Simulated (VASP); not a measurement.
# TaBAsS2 (an interface model) in VASP: single point with PBE+D3(BJ)

Aim: the single point of TaBAsS2 (an interface model) with PBE+D3(BJ).

All numbers are computed with VASP 6.6.1; they aren't measurements. Logs are shortened: lines on timing, memory, paths and dates and some standing lists are left out, and cuts for length are marked.

## (1) The cell of the first run

The cell holds layers of an interface, 5 atoms: a = 3.375 Å, b = 3.375 Å, c = 21.320 Å, α = 90.00°, β = 90.00°, γ = 120.00°.

## (2) Single point, PBE+D3(BJ)

Contents of INCAR:

```
SYSTEM = TaBAsS2
  PREC = Accurate
  ENCUT = 420
  EDIFF = 1E-6
  ISMEAR = 0
  SIGMA = 0.04
  LREAL = .FALSE.
  LASPH = .TRUE.
  NELM = 120
  ALGO = Normal
  ISIF = 2
  LWAVE = .FALSE.
  LCHARG = .FALSE.
  LDIPOL = .TRUE.
  IDIPOL = 3
  DIPOL = 0.5 0.5 0.514
  GGA = PE
  IVDW = 12
  NBANDS = 24
  GGA_COMPAT = .FALSE.
  NELMDL = -8
```

Contents of KPOINTS:

```
regular mesh
0
G
  12 12 1
  0 0 0
```

Contents of POSCAR:

```
TaBAsS2
1.0
    3.3751401785      0.0000000000      0.0000000000
   -1.6875700892      2.9229571359      0.0000000000
    0.0000000000      0.0000000000     21.3200000000
S Ta B As
2 1 1 1
Direct
    0.6666666667      0.3333333333      0.3535386824
    0.6666666667      0.3333333333      0.4986013710
    0.3333333333      0.6666666667      0.4260762775
    0.3333333333      0.6666666667      0.6480099120
    0.0000000000      0.0000000000      0.6450683163
```

Potentials or basis: VASP PAW PBE potentials, release 64 (S, Ta_pv, B, As).

Command:

```console
$ cat potpaw_PBE.64/S/POTCAR potpaw_PBE.64/Ta_pv/POTCAR potpaw_PBE.64/B/POTCAR potpaw_PBE.64/As/POTCAR > POTCAR
$ mpirun -np 1 vasp_std > vasp.out
```

OUTCAR:

```text
SYSTEM = TaBAsS2
   PREC = Accurate
   ENCUT = 420
   EDIFF = 1E-6
   ISMEAR = 0
   LREAL = .FALSE.
   LASPH = .TRUE.
   NELM = 120
   ISIF = 2
   GGA = PE
   IVDW = 12
   NELMDL = -8
 IVDW          = 12

 ion  position               nearest neighbor table
   1  0.667  0.333  0.354-   3 2.49   3 2.49   3 2.49
   2  0.667  0.333  0.499-   3 2.49   3 2.49   3 2.49
   3  0.333  0.667  0.426-   2 2.49   2 2.49   2 2.49   1 2.49   1 2.49   1 2.49
   4  0.333  0.667  0.648-   5 1.95   5 1.95   5 1.95
   5  0.000  0.000  0.645-   4 1.95   4 1.95   4 1.95

  LATTYP: Found a hexagonal cell.
 ALAT       =     3.3751401785
 C/A-ratio  =     6.3167746738

  Lattice vectors:

 A1 = (   3.3751401785,   0.0000000000,   0.0000000000)
 A2 = (  -1.6875700892,   2.9229571359,   0.0000000000)
 A3 = (   0.0000000000,   0.0000000000,  21.3200000000)

Analysis of symmetry for initial positions (statically):
=====================================================================
 Subroutine PRICEL returns:
 Original cell was already a primitive cell.

 Routine SETGRP: Setting up the symmetry group for a
 hexagonal supercell.

 Subroutine GETGRP returns: Found  6 space group operations
 (whereof  6 operations were pure point group operations)
 out of a pool of 24 trial point group operations.

The static configuration has the point symmetry C_3v.

Analysis of symmetry for dynamics (positions and initial velocities):
=====================================================================
 Subroutine PRICEL returns:
 Original cell was already a primitive cell.

 Routine SETGRP: Setting up the symmetry group for a
 hexagonal supercell.

 Subroutine GETGRP returns: Found  6 space group operations
 (whereof  6 operations were pure point group operations)
 out of a pool of 24 trial point group operations.

The dynamic configuration has the point symmetry C_3v.

 Subroutine INISYM returns: Found  6 space group operations
 (whereof  6 operations are pure point group operations),
 and found     1 'primitive' translations

----------------------------------------------------------------------------------------

                                     Primitive cell

  volume of cell :     210.3301

  direct lattice vectors                    reciprocal lattice vectors
     3.375140179  0.000000000  0.000000000     0.296283990  0.171059642  0.000000000
    -1.687570089  2.922957136  0.000000000     0.000000000  0.342119283  0.000000000
[... 93 lines left out ...]
   POTIM  = 0.5000    time-step for ionic-motion
   TEBEG  =    0.0;   TEEND  =   0.0 temperature during run
   PSTRESS=    0.0 pullay stress
   NELECT =      31.0000    total number of electrons
   NUPDOWN=      -1.0000    fix difference up-down
   EMIN   =  10.00;   EMAX   =-10.00  energy-range for DOS
   EFERMI =   0.00;   METHOD = LEGACY
   ISMEAR =     0;   SIGMA  =   0.04  broadening in eV -4-tet -1-fermi 0-gaus
   EFERMI_NEDOS =   21; number of points for ismear=-14 and -15
   IALGO  =     38    algorithm
   IMIX   =      4    mixing-type and parameters
     AMIX     =   0.40;   BMIX     =  1.00
     AMIX_MAG =   1.60;   BMIX_MAG =  1.00
  volume/ion in A,a.u.               =      42.07       283.88
  Fermi-wavevector in a.u.,A,eV,Ry     =   0.864759  1.634157 10.174539  0.747807
  Thomas-Fermi vector in A             =   1.982902
   LORBIT       =      0    0 simple, 1 ext, 2 COOP (PROOUT), +10 PAW based schemes
   GGA     = PE    functional components
   LHFCALC =     F    Hartree Fock is set to
   AEXX    =    0.0000 exact exchange contribution
   IVDW    =    12    specifies the selected vdW correction
   LEPSILON=     F    determine dielectric tensor
   LRPA    =     F    only Hartree local field effects (RPA)
 non-spin polarized calculation
 Gauss-broadening in eV      SIGMA  =   0.04
  energy-cutoff  :      420.00
  volume of cell :      210.33
 maximum number of plane-waves:      4163
 NGX is ok and might be reduce to    24
   NGX = 11   NGY = 11   NGZ = 71

 dipolmoment           0.000000      0.000000      0.115524 electrons x Angstroem

 number of electron      31.0000005 magnetization

 dipolmoment           0.000000      0.000000     -0.046287 electrons x Angstroem

 Free energy of the ion-electron system (eV)
  ---------------------------------------------------
  ext. energy  EPLUGINS =         0.00000000
  ---------------------------------------------------
  free energy    TOTEN  =       -33.82755802 eV

  energy without entropy =      -33.82501160  energy(sigma->0) =      -33.82628481

 E-fermi :  -1.2129     XC(G=0):  -4.9446

 val. band max:       -1.2865000317   @ k =   0.1667   0.1667   0.0000
 cond. band min:      -1.1975962370   @ k =   0.3333   0.1667   0.0000
 fundamental gap:      0.0889037946
 Fermi energy:        -1.2128696466

 k-point     1 :       0.0000    0.0000    0.0000
  band No.  band energies     occupation
      1     -35.8449      2.00000
      2     -35.7540      2.00000
      3     -35.7540      2.00000
      4     -15.2774      2.00000
      5     -14.8944      2.00000
      6     -13.6564      2.00000
[... 502 lines left out ...]
     23       5.7901      0.00000
     24       5.8356      0.00000

------------------------ aborting loop because EDIFF is reached ----------------------------------------

 vacuum level on the upper side and lower side of the slab       (xc-potential included)        -0.630         0.173

 Edisp (eV)   -1.39468

 E8    (eV) :    -0.6052

  FORCE on cell =-STRESS in cart. coord.  units (eV):
  Direction    XX          YY          ZZ          XY          YZ          ZX
  --------------------------------------------------------------------------------------
  -------------------------------------------------------------------------------------
  Total      -1.90777    -1.90777    -0.01899    -0.00000     0.00000     0.00000
  in kB     -14.53233   -14.53233    -0.14463    -0.00000     0.00000     0.00000
  external pressure =       -9.74 kB  Pullay stress =        0.00 kB

 VOLUME and BASIS-vectors are now :
 -----------------------------------------------------------------------------
  energy-cutoff  :      420.00
  volume of cell :      210.33
      direct lattice vectors                 reciprocal lattice vectors
     3.375140179  0.000000000  0.000000000     0.296283990  0.171059642  0.000000000
    -1.687570089  2.922957136  0.000000000     0.000000000  0.342119283  0.000000000
     0.000000000  0.000000000 21.320000000     0.000000000  0.000000000  0.046904315

 POSITION                                       TOTAL-FORCE (eV/Angst)
 -----------------------------------------------------------------------------------
      1.68757      0.97432      7.53744        -0.000000     -0.000000     -0.006459
      1.68757      0.97432     10.63018        -0.000000     -0.000000      0.005749
     -0.00000      1.94864      9.08395         0.000000     -0.000000      0.000156
     -0.00000      1.94864     13.81557         0.000000      0.000000      0.004291
      0.00000      0.00000     13.75286        -0.000000     -0.000000     -0.003737
 -----------------------------------------------------------------------------------
    total drift:                               -0.000000      0.000000     -0.000223

  FREE ENERGIE OF THE ION-ELECTRON SYSTEM (eV)
  ---------------------------------------------------
  free  energy   TOTEN  =       -35.2222366030 eV

  energy  without entropy=      -35.2196901879  energy(sigma->0) =      -35.22096340

 vacuum level on the upper side and lower side of the slab         3.708         4.527
```

It took 2.8 min on 1 thread of Intel Xeon (Emerald Rapids), shared host; peak memory 0.33 GiB.

Results:

```yaml
Free_energy: -35.2222 eV
Largest_force: 0.006 eV/Å
Band_gap_on_the_k_mesh: zero (an odd number of electrons rules out a gap without spin polarisation)
Dispersion_energy_per_atom: -0.279 eV
```

Forces in eV/Å, atoms in the order of the input:
```
S    0.000  0.000 -0.006
S    0.000  0.000  0.006
Ta   0.000  0.000  0.000
B    0.000  0.000  0.004
As   0.000  0.000 -0.004
```

Caveat: spin-orbit coupling is left out, which moves the levels of the heavy elements; an odd number of electrons without spin polarisation forces a metal; a magnetic or distorted state may lie lower.

The gap in the log of VASP goes by the Fermi energy; the results here count the filled bands.